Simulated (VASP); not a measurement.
## Mg8HO8 (a cell with a defect): single point with PBE

The system is Mg8HO8 (a cell with a defect).

```
Mg O H
1.0
     0.00000    4.17890    4.17890
     4.17890    0.00000    4.17890
     4.17890    4.17890    0.00000
Mg O H
8 8 1
Direct
  0.99698 0.04698 0.98907
  0.99122 0.00990 0.49563
  0.99712 0.47336 0.98925
  0.00173 0.51091 0.48324
  0.50310 0.00987 0.98382
  0.49654 0.01620 0.48911
  0.48980 0.51126 0.99444
  0.49654 0.50489 0.48909
  0.25078 0.24864 0.24369
  0.25263 0.26033 0.73337
  0.25074 0.76363 0.24363
  0.20799 0.76062 0.77736
  0.74080 0.26050 0.24481
  0.74208 0.27245 0.73484
  0.78498 0.76051 0.20058
  0.74210 0.75731 0.73487
  0.99448 0.76098 0.99007
```

```yaml
Program: VASP 6.6.1
Task: single point
Functional: PBE
Potentials_or_basis: VASP PAW PBE potentials, release 64 (Mg, O, H)
Cutoff: 520 eV
k_mesh: 2 × 2 × 2
Occupations: gaussian, width 0.05 eV
Spin: no spin polarisation
Dipole_correction: no
Charge: 1
Further_INCAR_settings: ALGO = Normal; EDIFF = 1e-06; NBANDS = 46; NELECT = 64.0
```

The largest force is 0.054 eV/Å.

Forces on the atoms (eV/Å):
```
Mg   0.015 -0.003  0.021
Mg   0.000 -0.006 -0.001
Mg  -0.019 -0.009 -0.012
Mg  -0.008  0.009  0.005
Mg   0.004 -0.025 -0.005
Mg   0.019  0.001  0.007
Mg  -0.007  0.018  0.005
Mg  -0.009  0.001 -0.021
O   -0.005 -0.005  0.005
O   -0.002 -0.006  0.002
O   -0.006 -0.003  0.004
O   -0.037  0.007  0.039
O    0.004  0.004 -0.003
O   -0.005  0.007 -0.001
O    0.017  0.002 -0.015
O    0.000  0.005  0.004
H    0.038  0.004 -0.035
```

Levels at points of the mesh, in eV from the Fermi level:
| k point | band 28 | band 29 | band 30 | band 31 | band 32 | band 33 | band 34 | band 35 | band 36 | band 37 |
| --- | --- | --- | --- | --- | --- | --- | --- | --- | --- | --- |
| (0.00, 0.00, 0.00) | -0.66 | -0.65 | -0.37 | -0.35 | -0.31 | 4.27 | 6.65 | 7.77 | 7.79 | 7.99 |
| (0.50, 0.00, 0.00) | -1.18 | -0.78 | -0.72 | -0.56 | -0.54 | 6.75 | 6.93 | 8.78 | 9.10 | 9.58 |
| (0.00, 0.50, 0.00) | -1.25 | -0.83 | -0.62 | -0.61 | -0.55 | 5.72 | 7.05 | 8.49 | 9.35 | 9.39 |
| (0.00, 0.00, 0.50) | -1.19 | -0.78 | -0.72 | -0.56 | -0.54 | 6.75 | 6.93 | 8.78 | 9.10 | 9.58 |
| (0.50, 0.50, 0.50) | -1.25 | -0.83 | -0.62 | -0.61 | -0.55 | 5.72 | 7.05 | 8.49 | 9.35 | 9.40 |
| (0.50, 0.50, 0.00) | -1.03 | -1.02 | -1.00 | -0.95 | -0.89 | 7.42 | 7.90 | 8.81 | 9.06 | 9.23 |
| (0.00, 0.50, 0.50) | -1.03 | -1.02 | -1.00 | -0.95 | -0.89 | 7.42 | 7.90 | 8.81 | 9.06 | 9.23 |
| (0.50, 0.00, 0.50) | -1.39 | -0.75 | -0.74 | -0.66 | -0.65 | 6.23 | 8.05 | 8.58 | 9.33 | 9.43 |

Wall time 110 s on 1 thread of Intel Xeon 8481C, on a shared host, peak memory 0.33 GiB.

Caveat: the k points lie up to 0.65 Å⁻¹ apart; the cell carries a net charge on a neutralising background, which shifts energy and pressure; the cell is charged against a uniform background, so pressure and absolute levels hang on convention.
